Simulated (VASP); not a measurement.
# Nb2PdSe5 (I4/mmm) in VASP: single point with PBE

Aim: the single point of Nb2PdSe5 with PBE.

All numbers are computed with VASP 6.6.1; they aren't measurements. Logs are shortened: lines on timing, memory, paths and dates and some standing lists are left out, and cuts for length are marked.

### 1 The cell of the first run

Symmetry: I4/mmm, No. 139, tetragonal system. The conventional cell has a = 4.660 Å, b = 4.660 Å, c = 13.548 Å, α = 90.00°, β = 90.00°, γ = 90.00°. Nb (site symmetry 4mm) has 9 Se at 2.73 to 3.44 Å and 4 Nb at 3.30 Å and 1 Pd at 3.33 Å within 3.6 Å. Pd (site symmetry 4/mmm) has 12 Se at 3.02 to 3.30 Å and 2 Nb at 3.33 Å within 4.0 Å. Se (site symmetry 4/mmm) has 8 Se at 3.02 Å and 4 Pd at 3.30 Å and 2 Nb at 3.44 Å within 4.0 Å. Within 3.6 Å of Se (site symmetry 2mm) lie 4 Nb at 2.73 to 2.78 Å and 7 Se at 2.93 to 3.30 Å and 2 Pd at 3.02 Å.

The cell was generated, and may not be a known phase.

### 2 Single point, PBE

INCAR reads:

```
  PREC = Accurate
  ENCUT = 520
  EDIFF = 1E-6
  ISMEAR = 0
  SIGMA = 0.15
  LREAL = False
  LASPH = True
  NELM = 100
  ALGO = Normal
  ISIF = 2
  LWAVE = False
  LCHARG = True
  GGA = PE
  LELF = True
  LVHAR = True
  NBANDS = 43
```

KPOINTS reads:

```
Automatic mesh
0
Gamma
  4 4 4
```

POSCAR reads:

```
Nb2PdSe5
1.0
   -2.3299267292      2.3299267292      6.7738115182
    2.3299267292     -2.3299267292      6.7738115182
    2.3299267292      2.3299267292     -6.7738115182
Nb Pd Se
2 1 5
Direct
    0.7539355648      0.7539355648      0.0000000000
    0.2460644352      0.2460644352      0.0000000000
    0.0000000000      0.0000000000      0.0000000000
    0.5000000000      0.5000000000      0.0000000000
    0.8582998029      0.3582998029      0.5000000000
    0.3582998029      0.8582998029      0.5000000000
    0.1417001971      0.6417001971      0.5000000000
    0.6417001971      0.1417001971      0.5000000000
```

Potentials or basis: VASP PAW PBE potentials, release 64 (Nb_sv, Pd, Se).

On the command line:

```console
$ cat potpaw_PBE.64/Nb_sv/POTCAR potpaw_PBE.64/Pd/POTCAR potpaw_PBE.64/Se/POTCAR > POTCAR
$ mpirun -np 1 vasp_std > vasp.out
```

OUTCAR:

```text
PREC = Accurate
   ENCUT = 520
   EDIFF = 1E-6
   ISMEAR = 0
   LREAL = False
   LASPH = True
   NELM = 100
   ISIF = 2
   GGA = PE

 ion  position               nearest neighbor table
   1  0.754  0.754  0.000-   6 2.73   5 2.73   5 2.73   6 2.73   8 2.78   7 2.78   7 2.78   8 2.78

   2  0.246  0.246  0.000-   7 2.73   8 2.73   7 2.73   8 2.73   5 2.78   6 2.78   5 2.78   6 2.78

   3  0.000  0.000  0.000-   8 3.02   7 3.02   5 3.02   6 3.02   7 3.02   8 3.02   5 3.02   6 3.02

   4  0.500  0.500  0.000-
   5  0.858  0.358  0.500-   1 2.73   1 2.73   2 2.78   2 2.78   3 3.02   3 3.02
   6  0.358  0.858  0.500-   1 2.73   1 2.73   2 2.78   2 2.78   3 3.02   3 3.02
   7  0.142  0.642  0.500-   2 2.73   2 2.73   1 2.78   1 2.78   3 3.02   3 3.02
   8  0.642  0.142  0.500-   2 2.73   2 2.73   1 2.78   1 2.78   3 3.02   3 3.02

  LATTYP: Found a body centered tetragonal cell.
 ALAT       =     4.6598534584
 C/A-ratio  =     2.9073066690

  Lattice vectors:

 A1 = (  -2.3299267292,   2.3299267292,   6.7738115182)
 A2 = (   2.3299267292,  -2.3299267292,   6.7738115182)
 A3 = (   2.3299267292,   2.3299267292,  -6.7738115182)

Analysis of symmetry for initial positions (statically):
=====================================================================
 Subroutine PRICEL returns:
 Original cell was already a primitive cell.

 Routine SETGRP: Setting up the symmetry group for a
 body centered tetragonal supercell.

 Subroutine GETGRP returns: Found 16 space group operations
 (whereof 16 operations were pure point group operations)
 out of a pool of 16 trial point group operations.

The static configuration has the point symmetry D_4h.

Analysis of symmetry for dynamics (positions and initial velocities):
=====================================================================
 Subroutine PRICEL returns:
 Original cell was already a primitive cell.

 Routine SETGRP: Setting up the symmetry group for a
 body centered tetragonal supercell.

 Subroutine GETGRP returns: Found 16 space group operations
 (whereof 16 operations were pure point group operations)
 out of a pool of 16 trial point group operations.

The dynamic configuration has the point symmetry D_4h.

 Subroutine INISYM returns: Found 16 space group operations
[... 97 lines left out ...]
   EDIFF  = 0.1E-05   stopping-criterion for ELM
   LREAL  =      F    real-space projection
   EDIFFG = 0.1E-04   stopping-criterion for IOM
   NSW    =      0    number of steps for IOM
   IBRION =     -1    ionic relax: 0-MD 1-quasi-New 2-CG
   NFREE  =      0    steps in history (QN), initial steepest desc. (CG)
   ISIF   =      2    stress and relaxation
   ISYM   =      2    0-nonsym 1-usesym 2-fastsym
   POTIM  = 0.5000    time-step for ionic-motion
   TEBEG  =    0.0;   TEEND  =   0.0 temperature during run
   PSTRESS=    0.0 pullay stress
   NELECT =      66.0000    total number of electrons
   NUPDOWN=      -1.0000    fix difference up-down
   EMIN   =  10.00;   EMAX   =-10.00  energy-range for DOS
   EFERMI =   0.00;   METHOD = LEGACY
   ISMEAR =     0;   SIGMA  =   0.15  broadening in eV -4-tet -1-fermi 0-gaus
   EFERMI_NEDOS =   21; number of points for ismear=-14 and -15
   IALGO  =     38    algorithm
   IMIX   =      4    mixing-type and parameters
     AMIX     =   0.40;   BMIX     =  1.00
     AMIX_MAG =   1.60;   BMIX_MAG =  1.00
  volume/ion in A,a.u.               =      18.39       124.07
  Fermi-wavevector in a.u.,A,eV,Ry     =   1.253325  2.368440 21.372342  1.570823
  Thomas-Fermi vector in A             =   2.387183
   LORBIT       =      0    0 simple, 1 ext, 2 COOP (PROOUT), +10 PAW based schemes
   GGA     = PE    functional components
   LHFCALC =     F    Hartree Fock is set to
   AEXX    =    0.0000 exact exchange contribution
   IVDW    =     0    specifies the selected vdW correction
   LEPSILON=     F    determine dielectric tensor
   LRPA    =     F    only Hartree local field effects (RPA)
 non-spin polarized calculation
 Gauss-broadening in eV      SIGMA  =   0.15
  energy-cutoff  :      520.00
  volume of cell :      147.09
 maximum number of plane-waves:      3993
   NGX = 27   NGY = 27   NGZ = 27

 number of electron      65.9999999 magnetization

 Free energy of the ion-electron system (eV)
  ---------------------------------------------------
  ext. energy  EPLUGINS =         0.00000000
  ---------------------------------------------------
  free energy    TOTEN  =       -45.40054650 eV

  energy without entropy =      -45.34497826  energy(sigma->0) =      -45.37276238

 E-fermi :   8.1317     XC(G=0): -11.4299

 val. band max:        8.0963095921   @ k =   0.5000   0.5000   0.0000
 cond. band min:       8.1469387249   @ k =  -0.2500   0.2500   0.2500
 fundamental gap:      0.0506291328
 Fermi energy:         8.1317307029

 k-point     1 :       0.0000    0.0000    0.0000
  band No.  band energies     occupation
      1     -47.4644      2.00000
      2     -47.4247      2.00000
      3     -23.6218      2.00000
      4     -23.6218      2.00000
      5     -23.5946      2.00000
      6     -23.5206      2.00000
[... 587 lines left out ...]
     42      11.6002      0.00000
     43      11.9246      0.00000

------------------------ aborting loop because EDIFF is reached ----------------------------------------

  FORCE on cell =-STRESS in cart. coord.  units (eV):
  Direction    XX          YY          ZZ          XY          YZ          ZX
  --------------------------------------------------------------------------------------
  -------------------------------------------------------------------------------------
  Total        0.0465766      0.0465766     -0.0173713      0.0000000      0.0000000      0.0000000
  in kB        0.5073419      0.5073419     -0.1892188      0.0000000      0.0000000      0.0000000
  external PRESSURE =       0.2751550 kB  Pullay stress =       0.0000000 kB

 VOLUME and BASIS-vectors are now :
 -----------------------------------------------------------------------------
  energy-cutoff  :      520.00
  volume of cell :      147.09
      direct lattice vectors                 reciprocal lattice vectors
    -2.329926729  2.329926729  6.773811518     0.000000000  0.214599023  0.073813687
     2.329926729 -2.329926729  6.773811518     0.214599023  0.000000000  0.073813687
     2.329926729  2.329926729 -6.773811518     0.214599023  0.214599023  0.000000000

 POSITION                                       TOTAL-FORCE (eV/Angst)
 -----------------------------------------------------------------------------------
      0.00000      0.00000     10.21403        -0.000000     -0.000000      0.017737
      0.00000      0.00000      3.33359        -0.000000     -0.000000     -0.017737
      0.00000      0.00000      0.00000         0.000000      0.000000     -0.000000
      0.00000      0.00000      6.77381         0.000000      0.000000     -0.000000
      0.00000      2.32993      4.85411         0.000000     -0.000000      0.027062
      2.32993      0.00000      4.85411        -0.000000      0.000000      0.027062
      2.32993      0.00000      1.91970        -0.000000      0.000000     -0.027062
      0.00000      2.32993      1.91970         0.000000     -0.000000     -0.027062
 -----------------------------------------------------------------------------------
    total drift:                                0.000000      0.000000     -0.000000

  FREE ENERGIE OF THE ION-ELECTRON SYSTEM (eV)
  ---------------------------------------------------
  free  energy   TOTEN  =       -45.4005464971 eV

  energy  without entropy=      -45.3449782559  energy(sigma->0) =      -45.37276238
```

Wall time 7.8 min (1 thread of Intel Xeon 8259CL, shared host); peak memory 0.46 GiB.

What came out:

| Item | Value |
| --- | --- |
| Free energy | -45.4005 eV |
| Pressure | 0.0 GPa |
| Largest force | 0.027 eV/Å |
| Band gap on the k mesh | 0.04 eV (least direct gap 0.14 eV) |

Forces in eV/Å, atoms in the order of the input:
```
Nb   0.000  0.000  0.018
Nb   0.000  0.000 -0.018
Pd   0.000  0.000  0.000
Se   0.000  0.000  0.000
Se   0.000  0.000  0.027
Se   0.000  0.000  0.027
Se   0.000  0.000 -0.027
Se   0.000  0.000 -0.027
```

Levels at points of the mesh, in eV from the valence-band top:
| k point | band 31 | band 32 | band 33 | band 34 | band 35 | band 36 |
| --- | --- | --- | --- | --- | --- | --- |
| (0.00, 0.00, 0.00) | -1.16 | -0.93 | -0.93 | 0.08 | 0.28 | 1.18 |
| (0.50, 0.00, 0.00) | -0.73 | -0.48 | -0.34 | 0.15 | 0.48 | 1.29 |
| (0.50, 0.50, 0.00) | -0.49 | -0.06 | -0.05 | 0.09 | 0.44 | 0.58 |
| (0.50, 0.50, 0.50) | -1.25 | -0.80 | -0.80 | 0.08 | 0.46 | 0.46 |

Caveat: the smearing spreads over this small gap. A k mesh can miss the band edges.
